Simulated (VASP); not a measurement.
# Si (P-1) in VASP: a series of runs

Si is run at these levels: PBE; tasks: single point.

All numbers are computed with VASP 6.6.1; they aren't measurements. Logs are shortened: lines on timing, memory, paths and dates and some standing lists are left out, and cuts for length are marked.

## 1. The cell of the first run

The typed cell holds 12 atoms: a = 5.470 Å, b = 3.868 Å, c = 11.663 Å, α = 85.24°, β = 86.64°, γ = 90.00°.

## 2. Single point, PBE

The input, INCAR:

```
PREC     = Accurate       # precision mode
ENCUT    = 520            # plane-wave cutoff, eV
EDIFF    = 1E-6           # SCF threshold, eV
ISMEAR   = 0              # smearing method
SIGMA    = 0.05           # smearing width, eV
LREAL    = False          # projectors in reciprocal space
LASPH    = True           # aspherical terms in the spheres
NELM     = 80             # most SCF steps
ALGO     = Normal         # electronic algorithm
ISIF     = 2              # what is computed and relaxed
LWAVE    = False          # write WAVECAR
LCHARG   = False          # write CHGCAR
GGA      = PE             # functional
NBANDS   = 36             # bands
```

The input, KPOINTS:

```
Automatic mesh
0
Gamma
  5 7 3
```

The input, POSCAR:

```
Si
1.0
    5.4695214896      0.0000000000      0.0000000000
    0.0000000000      2.7347607448     -2.7347607448
    0.6836901862      8.8879724207      7.5205920483
Si
12
Direct
    0.4687520833     -0.0624958333      0.2499833333
   -0.0520812500      0.3958375000      0.4166500000
    0.4270854167     -0.1458291667      0.5833166667
   -0.0937479167      0.3125041667      0.7499833333
    0.3854187500     -0.2291625000      0.9166500000
   -0.0104145833      0.4791708333      0.0833166667
    0.6979187500     -0.1041625000      0.4166500000
    0.1770854167      0.3541708333      0.5833166667
    0.6562520833     -0.1874958333      0.7499833333
    0.1354187500      0.2708375000      0.9166500000
    0.7395854167     -0.0208291667      0.0833166667
    0.2187520833      0.4375041667      0.2499833333
```

Potentials or basis: VASP PAW PBE potentials, release 64 (Si).

On the command line:

```sh
$ cat potpaw_PBE.64/Si/POTCAR > POTCAR
$ mpirun -np 1 vasp_std > vasp.out
```

OUTCAR:

```text
PREC = Accurate
   ENCUT = 520
   EDIFF = 1E-6
   ISMEAR = 0
   LREAL = False
   LASPH = True
   NELM = 80
   ISIF = 2
   GGA = PE

 ion  position               nearest neighbor table
   1  0.469  0.938  0.250-  11 2.37  12 2.37  12 2.37   7 2.37
   2  0.948  0.396  0.417-   7 2.37   7 2.37  12 2.37   8 2.37
   3  0.427  0.854  0.583-   9 2.37   8 2.37   8 2.37   7 2.37
   4  0.906  0.313  0.750-   8 2.37   9 2.37   9 2.37  10 2.37
   5  0.385  0.771  0.917-  10 2.37  10 2.37   9 2.37   6 2.98  11 2.98
   6  0.990  0.479  0.083-  10 2.27  12 2.37  11 2.37  11 2.37   5 2.98
   7  0.698  0.896  0.417-   2 2.37   2 2.37   3 2.37   1 2.37
   8  0.177  0.354  0.583-   4 2.37   3 2.37   3 2.37   2 2.37
   9  0.656  0.813  0.750-   3 2.37   4 2.37   4 2.37   5 2.37
  10  0.135  0.271  0.917-   6 2.27   5 2.37   5 2.37   4 2.37  11 2.98
  11  0.740  0.979  0.083-   1 2.37   6 2.37   6 2.37  10 2.98   5 2.98
  12  0.219  0.438  0.250-   6 2.37   1 2.37   1 2.37   2 2.37

  LATTYP: Found a triclinic cell.
 ALAT       =     3.8675357351
 B/A-ratio  =     2.4494897428
 C/A-ratio  =     3.0155845205
 COS(alpha) =     0.0338448722
 COS(beta)  =     0.0829026672
 COS(gamma) =     0.8164965809

  Lattice vectors:

 A1 = (   0.0000000000,   2.7347607448,  -2.7347607448)
 A2 = (  -5.4695214896,   5.4695214896,  -5.4695214896)
 A3 = (   0.6836901862,   8.8879724207,   7.5205920483)

Analysis of symmetry for initial positions (statically):
=====================================================================
 Subroutine PRICEL returns:
 Original cell was already a primitive cell.

 Routine SETGRP: Setting up the symmetry group for a
 triclinic supercell.

 Subroutine GETGRP returns: Found  2 space group operations
 (whereof  1 operations were pure point group operations)
 out of a pool of  2 trial point group operations.

The static configuration has the point symmetry C_1 .
 The point group associated with its full space group is S_2 .

Analysis of symmetry for dynamics (positions and initial velocities):
=====================================================================
 Subroutine PRICEL returns:
 Original cell was already a primitive cell.

 Routine SETGRP: Setting up the symmetry group for a
 triclinic supercell.

 Subroutine GETGRP returns: Found  2 space group operations
 (whereof  1 operations were pure point group operations)
 out of a pool of  2 trial point group operations.

The dynamic configuration has the point symmetry C_1 .
 The point group associated with its full space group is S_2 .

 Subroutine INISYM returns: Found  2 space group operations
 (whereof  1 operations are pure point group operations),
 and found     1 'primitive' translations

----------------------------------------------------------------------------------------

                                     Primitive cell

  volume of cell :     245.4366

  direct lattice vectors                    reciprocal lattice vectors
     5.469521490  0.000000000  0.000000000     0.182831350 -0.007617973 -0.007617973
     0.000000000  2.734760745 -2.734760745     0.000000000  0.167595405 -0.198067296
     0.683690186  8.887972421  7.520592048     0.000000000  0.060943783  0.060943783

  length of vectors
     5.469521490  3.867535735 11.662880895     0.183148491  0.259458809  0.086187525

  position of ions in fractional coordinates (direct lattice)
     0.468752083  0.937504167  0.249983333
     0.947918750  0.395837500  0.416650000
     0.427085417  0.854170833  0.583316667
     0.906252083  0.312504167  0.749983333
     0.385418750  0.770837500  0.916650000
     0.989585417  0.479170833  0.083316667
     0.697918750  0.895837500  0.416650000
     0.177085417  0.354170833  0.583316667
     0.656252083  0.812504167  0.749983333
     0.135418750  0.270837500  0.916650000
     0.739585417  0.979170833  0.083316667
     0.218752083  0.437504167  0.249983333

  ion indices of the primitive-cell ions
   primitive index   ion index
                 1           1
                 2           2
                 3           3
                 4           4
                 5           5
                 6           6
                 7           7
                 8           8
                 9           9
                10          10
                11          11
                12          12

----------------------------------------------------------------------------------------

 KPOINTS: Automatic mesh

Automatic generation of k-mesh.
 Grid dimensions read from file:
 generate k-points for:    5    7    3

 Generating k-lattice:

  Cartesian coordinates                     Fractional coordinates (reciprocal lattice)
     0.036566270 -0.001523595 -0.001523595     0.200000000  0.000000000 -0.000000000
     0.000000000  0.023942201 -0.028295328     0.000000000  0.142857143 -0.000000000
     0.000000000  0.020314594  0.020314594     0.000000000  0.000000000  0.333333333

  Length of vectors
     0.036629698  0.037065544  0.028729175

  Shift w.r.t. Gamma in fractional coordinates (k-lattice)
     0.000000000  0.000000000  0.000000000

 Subroutine IBZKPT returns following result:
 ===========================================

 Found     53 irreducible k-points:

 Following reciprocal coordinates:
            Coordinates               Weight
  0.000000  0.000000  0.000000      1.000000
  0.200000  0.000000  0.000000      2.000000
  0.400000  0.000000  0.000000      2.000000
  0.000000  0.142857  0.000000      2.000000
  0.200000  0.142857 -0.000000      2.000000
  0.400000  0.142857 -0.000000      2.000000
[... 16 lines left out ...]
 -0.200000  0.000000  0.333333      2.000000
  0.000000  0.142857  0.333333      2.000000
 [... further k-points ...]
   k-points           NKPTS =     53   k-points in BZ     NKDIM =     53   number of bands    NBANDS=     36
   number of dos      NEDOS =    301   number of ions     NIONS =     12
   total plane-waves  NPLWV = 113400
   dimension x,y,z NGX =    42 NGY =   30 NGZ =   90
   dimension x,y,z NGXF=    84 NGYF=   60 NGZF=  180
   ions per type =              12
   NGX,Y,Z   is equivalent  to a cutoff of  12.77, 12.90, 12.83 a.u.
   NGXF,Y,Z  is equivalent  to a cutoff of  25.53, 25.79, 25.66 a.u.
 SYSTEM =  unknown system
   PREC   = accura    normal or accurate (medium, high low for compatibility)
   ISTART =      0    job   : 0-new  1-cont  2-samecut
   ICHARG =      2    charge: 1-file 2-atom 10-const
   ISPIN  =      1    spin polarized calculation?
   LNONCOLLINEAR =      F non collinear calculations
   LSORBIT =      F    spin-orbit coupling
   LASPH  =      T    aspherical Exc in radial PAW
   ENCUT  =  520.0 eV  38.22 Ry    6.18 a.u.  10.17  7.19 21.69*2*pi/ulx,y,z
   NELM   =     80;   NELMIN=  2; NELMDL= -5     # of ELM steps
   EDIFF  = 0.1E-05   stopping-criterion for ELM
   LREAL  =      F    real-space projection
[... 7 lines left out ...]
   TEBEG  =    0.0;   TEEND  =   0.0 temperature during run
   PSTRESS=    0.0 pullay stress
   NELECT =      48.0000    total number of electrons
   NUPDOWN=      -1.0000    fix difference up-down
   EMIN   =  10.00;   EMAX   =-10.00  energy-range for DOS
   EFERMI =   0.00;   METHOD = LEGACY
   ISMEAR =     0;   SIGMA  =   0.05  broadening in eV -4-tet -1-fermi 0-gaus
   EFERMI_NEDOS =   21; number of points for ismear=-14 and -15
   IALGO  =     38    algorithm
   IMIX   =      4    mixing-type and parameters
     AMIX     =   0.40;   BMIX     =  1.00
     AMIX_MAG =   1.60;   BMIX_MAG =  1.00
  volume/ion in A,a.u.               =      20.45       138.02
  Fermi-wavevector in a.u.,A,eV,Ry     =   0.950259  1.795730 12.285964  0.902993
  Thomas-Fermi vector in A             =   2.078619
   LORBIT       =      0    0 simple, 1 ext, 2 COOP (PROOUT), +10 PAW based schemes
   GGA     = PE    functional components
   LHFCALC =     F    Hartree Fock is set to
   AEXX    =    0.0000 exact exchange contribution
   IVDW    =     0    specifies the selected vdW correction
   LEPSILON=     F    determine dielectric tensor
   LRPA    =     F    only Hartree local field effects (RPA)
 non-spin polarized calculation
 Gauss-broadening in eV      SIGMA  =   0.05
  energy-cutoff  :      520.00
  volume of cell :      245.44
 maximum number of plane-waves:      6642
 NGX is ok and might be reduce to    42
   NGX = 21   NGY = 15   NGZ = 43

 number of electron      47.9999998 magnetization

 Free energy of the ion-electron system (eV)
  ---------------------------------------------------
  ext. energy  EPLUGINS =         0.00000000
  ---------------------------------------------------
  free energy    TOTEN  =       -63.24312814 eV

  energy without entropy =      -63.24161107  energy(sigma->0) =      -63.24236961

 E-fermi :   5.7120     XC(G=0):  -9.3599

 val. band max:        5.6750498088   @ k =  -0.2000   0.0000   0.3333
 cond. band min:       5.7161346705   @ k =   0.0000   0.0000   0.3333
 fundamental gap:      0.0410848617
 Fermi energy:         5.7119586335

 k-point     1 :       0.0000    0.0000    0.0000
  band No.  band energies     occupation
      1      -6.2919      2.00000
      2      -5.4325      2.00000
      3      -5.2834      2.00000
      4      -3.1821      2.00000
      5      -3.0289      2.00000
      6      -2.1564      2.00000
[... 28 lines left out ...]
     35       8.9980      0.00000
     36       9.4730      0.00000

 k-point     2 :       0.2000    0.0000    0.0000
  band No.  band energies     occupation
      1      -6.1336      2.00000
      2      -5.3293      2.00000
      3      -5.1069      2.00000
      4      -3.6235      2.00000
      5      -3.4527      2.00000
      6      -3.0702      2.00000
[... 28 lines left out ...]
     35       9.0387      0.00000
     36       9.3365      0.00000

 k-point     3 :       0.4000    0.0000    0.0000
  band No.  band energies     occupation
      1      -5.7134      2.00000
      2      -5.0609      2.00000
      3      -4.6843      2.00000
      4      -4.5102      2.00000
      5      -4.1298      2.00000
      6      -3.6853      2.00000
[... 28 lines left out ...]
     35       9.2146      0.00000
     36       9.3282      0.00000
[... 742 lines left out ...]
 k-point    23 :      -0.2000    0.0000    0.3333
  band No.  band energies     occupation
      1      -6.0241      2.00000
      2      -5.7393      2.00000
      3      -4.5066      2.00000
      4      -4.0005      2.00000
      5      -3.4911      2.00000
      6      -3.0665      2.00000
[... 28 lines left out ...]
     35       9.1031      0.00000
     36       9.1515      0.00000

 k-point    24 :       0.0000    0.1429    0.3333
  band No.  band energies     occupation
      1      -6.0352      2.00000
      2      -5.6435      2.00000
      3      -4.5826      2.00000
      4      -3.6283      2.00000
      5      -2.3900      2.00000
      6      -2.0867      2.00000
[... 28 lines left out ...]
     35       9.4413      0.00000
     36       9.6076      0.00000

 [... further k-points ...]

------------------------ aborting loop because EDIFF is reached ----------------------------------------

  FORCE on cell =-STRESS in cart. coord.  units (eV):
  Direction    XX          YY          ZZ          XY          YZ          ZX
  --------------------------------------------------------------------------------------
  -------------------------------------------------------------------------------------
  Total        0.6890652     -4.3234311      3.0038660     -2.6980874      1.2993821     -2.9052528
  in kB        4.4981265    -28.2227849     19.6088390    -17.6127571      8.4821941    -18.9651053
  external PRESSURE =      -1.3719398 kB  Pullay stress =       0.0000000 kB

 VOLUME and BASIS-vectors are now :
 -----------------------------------------------------------------------------
  energy-cutoff  :      520.00
  volume of cell :      245.44
      direct lattice vectors                 reciprocal lattice vectors
     5.469521490  0.000000000  0.000000000     0.182831350 -0.007617973 -0.007617973
     0.000000000  2.734760745 -2.734760745     0.000000000  0.167595405 -0.198067296
     0.683690186  8.887972421  7.520592048     0.000000000  0.060943783  0.060943783

 POSITION                                       TOTAL-FORCE (eV/Angst)
 -----------------------------------------------------------------------------------
      2.73476      4.78569     -0.68383        -0.003530     -0.130060      0.172044
      5.46952      4.78569      2.05093        -0.176030     -0.012107      0.019509
      2.73476      7.52046      2.05093         0.037664      0.036829      0.020039
      5.46952      7.52046      4.78569        -0.219793      0.144414     -0.045682
      2.73476     10.25522      4.78569         1.224469      0.627877     -0.310827
      5.46952      2.05093     -0.68383        -0.887293      0.671134      0.696877
      4.10214      6.15307      0.68355        -0.037664     -0.036829     -0.020039
      1.36738      6.15307      3.41831         0.176030      0.012107     -0.019509
      4.10214      8.88784      3.41831         0.003530      0.130060     -0.172044
      1.36738      8.88784      6.15307         0.887293     -0.671134     -0.696877
      4.10214      3.41831     -2.05121        -1.224469     -0.627877      0.310827
      1.36738      3.41831      0.68355         0.219793     -0.144414      0.045682
 -----------------------------------------------------------------------------------
    total drift:                                0.000002     -0.000000     -0.000001

  FREE ENERGIE OF THE ION-ELECTRON SYSTEM (eV)
  ---------------------------------------------------
  free  energy   TOTEN  =       -63.2431281380 eV

  energy  without entropy=      -63.2416110734  energy(sigma->0) =      -63.24236961
```

It took 3.4 min on 1 thread of Intel Xeon 6975P-C (Granite Rapids), shared host; peak memory 0.5 GiB.

What came out:

```yaml
Free_energy: -63.2431 eV
Pressure: -0.1 GPa
Largest_force: 1.411 eV/Å
Band_gap_on_the_k_mesh: zero (bands 24 and 25 overlap by 0.69 eV)
```

Forces on the atoms (eV/Å):
```
Si  -0.004 -0.130  0.172
Si  -0.176 -0.012  0.020
Si   0.038  0.037  0.020
Si  -0.220  0.144 -0.046
Si   1.224  0.628 -0.311
Si  -0.887  0.671  0.697
Si  -0.038 -0.037 -0.020
Si   0.176  0.012 -0.020
Si   0.004  0.130 -0.172
Si   0.887 -0.671 -0.697
Si  -1.224 -0.628  0.311
Si   0.220 -0.144  0.046
```

Stress tensor (GPa, compression positive):
```
 0.45 -1.76 -1.90
-1.76 -2.82  0.85
-1.90  0.85  1.96
```

Caveat: semilocal functionals underestimate gaps, so a narrow gap can read as zero; forces of over 1 eV/Å act on the atoms, so gaps and moduli don't describe the material at rest.

## 3. Single point, PBE

The input, INCAR:

```
SYSTEM = Si
PREC = Accurate ; ENCUT = 520
EDIFF = 1E-7 ; ISMEAR = 0
SIGMA = 0.05 ; LREAL = .FALSE.
LASPH = .TRUE. ; NELM = 80
ALGO = Normal ; ISIF = 2
LWAVE = .FALSE. ; LCHARG = .TRUE.
GGA = PE ; LELF = .TRUE.
LVHAR = .TRUE. ; NBANDS = 36
```

The input, KPOINTS:

```
Automatic mesh
0
G
  5 7 3
  0 0 0
```

The input, POSCAR:

```
Si
1.0
    5.4695214896      0.0000000000      0.0000000000
    0.0000000000      2.7347607448     -2.7347607448
    0.6836901862      8.5461273276      7.8624371414
Si
12
Direct
    0.4687520833     -0.0312479167      0.2499833333
   -0.0520812500      0.4479187500      0.4166500000
    0.4270854167     -0.0729145833      0.5833166667
   -0.0937479167      0.4062520833      0.7499833333
    0.3854187500     -0.1145812500      0.9166500000
   -0.0104145833      0.4895854167      0.0833166667
    0.6979187500     -0.0520812500      0.4166500000
    0.1770854167      0.4270854167      0.5833166667
    0.6562520833     -0.0937479167      0.7499833333
    0.1354187500      0.3854187500      0.9166500000
    0.7395854167     -0.0104145833      0.0833166667
    0.2187520833      0.4687520833      0.2499833333
```

Potentials or basis: VASP PAW PBE potentials, release 64 (Si).

On the command line:

```sh
$ cat potpaw_PBE.64/Si/POTCAR > POTCAR
$ mpirun -np 1 vasp_std > vasp.out
```

It took 3.6 min on 1 thread of Intel Xeon 6975P-C (Granite Rapids), shared host; peak memory 0.5 GiB.

It converged, with:

```yaml
Free_energy: -63.5706 eV
Pressure: 1.0 GPa
Largest_force: 3.356 eV/Å
Band_gap_on_the_k_mesh: zero (bands 24 and 25 overlap by 0.32 eV)
```

Forces on the atoms (eV/Å):
```
Si   0.082 -0.157  0.050
Si  -0.167 -0.046 -0.019
Si   0.101 -0.023 -0.025
Si  -0.218  0.026 -0.088
Si   1.523  0.411 -0.233
Si  -1.906  2.211  1.656
Si  -0.101  0.023  0.025
Si   0.167  0.046  0.019
Si  -0.082  0.157 -0.050
Si   1.906 -2.211 -1.656
Si  -1.523 -0.411  0.233
Si   0.218 -0.026  0.088
```

Stress tensor (GPa, compression positive):
```
-0.03 -3.13 -2.75
-3.13  0.34  1.48
-2.75  1.48  2.61
```

Levels at points of the mesh, in eV from the Fermi level:
```csv
k point,band 22,band 23,band 24,band 25,band 26,band 27
"(0.00, 0.00, 0.00)",-0.24,-0.16,0.30,0.55,0.73,1.44
```

Caveat: semilocal functionals underestimate gaps, so a narrow gap can read as zero; forces of over 1 eV/Å act on the atoms, so gaps and moduli don't describe the material at rest.

## 4. Single point, PBE

The input, INCAR:

```
PREC = Accurate
ENCUT = 520
EDIFF = 1E-7
ISMEAR = 0
SIGMA = 0.05
LREAL = False
LASPH = True
NELM = 60
ALGO = Normal
ISIF = 2
LWAVE = False
LCHARG = False
GGA = PE
NBANDS = 36
```

The input, KPOINTS:

```
regular mesh
0
Gamma
  5 7 3
```

The input, POSCAR:

```
Si
1.0
    5.4695214896      0.0000000000      0.0000000000
    0.0000000000      2.7347607448     -2.7347607448
    0.6836901862      9.2298175138      7.1787469552
Si
12
Direct
    0.4687520833     -0.0937437500      0.2499833333
   -0.0520812500      0.3437562500      0.4166500000
    0.4270854167     -0.2187437500      0.5833166667
   -0.0937479167      0.2187562500      0.7499833333
    0.3854187500     -0.3437437500      0.9166500000
   -0.0104145833      0.4687562500      0.0833166667
    0.6979187500     -0.1562437500      0.4166500000
    0.1770854167      0.2812562500      0.5833166667
    0.6562520833     -0.2812437500      0.7499833333
    0.1354187500      0.1562562500      0.9166500000
    0.7395854167     -0.0312437500      0.0833166667
    0.2187520833      0.4062562500      0.2499833333
```

On the command line:

```sh
$ cat potpaw_PBE.64/Si/POTCAR > POTCAR
$ mpirun -np 1 vasp_std > vasp.out
```

It took 3.7 min on 1 thread of Intel Xeon 6975P-C (Granite Rapids), shared host; peak memory 0.5 GiB.

It converged, with:

| Quantity | Value |
| --- | --- |
| Free energy | -62.5875 eV |
| Pressure | -0.8 GPa |
| Largest force | 1.018 eV/Å |
| Band gap on the k mesh | zero (bands 24 and 25 overlap by 0.95 eV) |

Forces on the atoms (eV/Å):
```
Si  -0.126 -0.112  0.235
Si  -0.173 -0.025  0.027
Si  -0.009  0.041  0.040
Si  -0.248  0.152  0.014
Si   0.825  0.592 -0.079
Si  -0.196 -0.311  0.530
Si   0.009 -0.041 -0.040
Si   0.173  0.025 -0.027
Si   0.126  0.112 -0.235
Si   0.196  0.311 -0.530
Si  -0.825 -0.592  0.079
Si   0.248 -0.152 -0.014
```

Stress tensor (GPa, compression positive):
```
 0.79 -0.54 -1.60
-0.54 -4.49  0.72
-1.60  0.72  1.38
```

Levels at points of the mesh, in eV from the Fermi level:
| k point | band 22 | band 23 | band 24 | band 25 | band 26 | band 27 |
| --- | --- | --- | --- | --- | --- | --- |
| (0.00, 0.00, 0.00) | -0.30 | -0.18 | 0.43 | 0.44 | 0.73 | 0.88 |

Caveat: forces of over 1 eV/Å act on the atoms, so gaps and moduli don't describe the material at rest.

(Continued in part 2 of 2.)
